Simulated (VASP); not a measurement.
Set up this calculation in VASP 6.6.1, as the native input.

```
Task                               : single point
Functional                         : HSE06
Potentials or basis                : VASP PAW PBE potentials, release 64 (S, Ca_sv, Te)
Cutoff                             : 400 eV
k mesh                             : 4 × 4 × 4
Occupations                        : gaussian, width 0.01 eV
Spin                               : no spin polarisation
Dipole correction                  : no
Grid for exact exchange (PRECFOCK) : Normal
Further INCAR settings             : ALGO = Normal; EDIFF = 1e-06; NBANDS = 24
Share of exact exchange            : 0.25
Screening parameter                : 0.2079 1/Å
```

The system is Ca2TeS.

```
CELL_PARAMETERS angstrom
4.48685 0.00000 0.00000
0.00000 4.48685 0.00000
0.00000 0.00000 6.34492
ATOMIC_POSITIONS crystal
S 0.00000 0.00000 0.00000
Ca 0.00000 0.00000 0.50000
Ca 0.50000 0.50000 0.00000
Te 0.50000 0.50000 0.50000
```

This cell differs from its parent crystal: strain +4.4%.

One way to write it, as run:

POSCAR

```
Ca2TeS
1.0
    4.4868508918      0.0000000000      0.0000000000
    0.0000000000      4.4868508918      0.0000000000
    0.0000000000      0.0000000000      6.3449237206
S Ca Te
1 2 1
Direct
    0.0000000000      0.0000000000      0.0000000000
    0.0000000000      0.0000000000      0.5000000000
    0.5000000000      0.5000000000      0.0000000000
    0.5000000000      0.5000000000      0.5000000000
```

INCAR.step1

```
SYSTEM = Ca2TeS
  PREC = Accurate
  ENCUT = 400
  EDIFF = 1E-5
  ISMEAR = 0
  SIGMA = 0.01
  LREAL = .FALSE.
  LASPH = .TRUE.
  NELM = 120
  ALGO = Normal
  ISIF = 2
  LWAVE = .TRUE.
  GGA = PE
  NBANDS = 24
  GGA_COMPAT = .FALSE.
```

INCAR.step2

```
SYSTEM = Ca2TeS
  PREC = Accurate
  ENCUT = 400
  EDIFF = 1E-6
  ISMEAR = 0
  SIGMA = 0.01
  LREAL = .FALSE.
  LASPH = .TRUE.
  NELM = 120
  ALGO = Normal
  ISIF = 2
  LWAVE = .FALSE.
  LCHARG = .TRUE.
  GGA = PE
  LHFCALC = .TRUE.
  HFSCREEN = 0.2079
  PRECFOCK = Normal
  LELF = .TRUE.
  LVHAR = .TRUE.
  ISTART = 1
  NBANDS = 24
  GGA_COMPAT = .FALSE.
```

KPOINTS

```
regular mesh
0
G
  4 4 4
  0 0 0
```

Potentials or basis: VASP PAW PBE potentials, release 64 (S, Ca_sv, Te).

Command:

```bash
$ cat potpaw_PBE.64/S/POTCAR potpaw_PBE.64/Ca_sv/POTCAR potpaw_PBE.64/Te/POTCAR > POTCAR
$ cp INCAR.step1 INCAR
$ mpirun -np 1 vasp_std > vasp.out
$ cp INCAR.step2 INCAR
$ mpirun -np 1 vasp_std > vasp.out
```

Results of the run:

```yaml
Pressure: -4.6 GPa
Band_gap_on_the_k_mesh: 2.97 eV
```

Caveat: the cell differs from its parent crystal (strain +4.4%); the cell stands under tension; the PAW data sets were made with another functional, which shifts forces and pressure a little; spin-orbit coupling is left out, which moves the levels of the heavy elements.

Run time: 100 min on 1 thread of Intel Xeon 8259CL (shared host), peak memory 0.35 GiB.
